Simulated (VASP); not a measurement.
Ba: single point with r2SCAN

Crystal: Ba.

```
Ba
1.0
    -2.51136    2.51136    2.51136
     2.51136   -2.51136    2.51136
     2.51136    2.51136   -2.51136
Ba
1
Direct
  0.00000 0.00000 0.00000
```

```
Program             : VASP 6.6.1
Task                : single point
Functional          : r2SCAN
Potentials or basis : VASP PAW PBE potentials, release 64 (Ba_sv)
Cutoff              : 520 eV
k mesh              : 12 × 12 × 12
Occupations         : gaussian, width 0.05 eV
Spin                : no spin polarisation
```

The pressure is 0.3 GPa and the band gap on the k mesh is zero (bands 5 and 6 overlap by 1.18 eV).

Levels at points of the mesh, in eV from the Fermi level:
```csv
k point,band 2,band 3,band 4,band 5,band 6,band 7,band 8,band 9
"(0.00, 0.00, 0.00)",-14.45,-14.45,-14.45,-2.87,2.14,2.14,2.14,3.49
"(0.50, 0.00, 0.00)",-14.92,-14.59,-14.45,-0.86,0.90,1.20,3.54,4.10
"(0.50, 0.50, 0.50)",-14.76,-14.76,-14.76,-0.60,-0.60,4.69,4.69,4.69
```

Wall time 110 s on 1 thread of Intel Xeon 8481C, with other jobs on the host, peak memory 0.21 GiB.

Caveat: the PAW data sets were made with another functional, which shifts forces and pressure a little; spin-orbit coupling is left out, which moves the levels of the heavy elements.
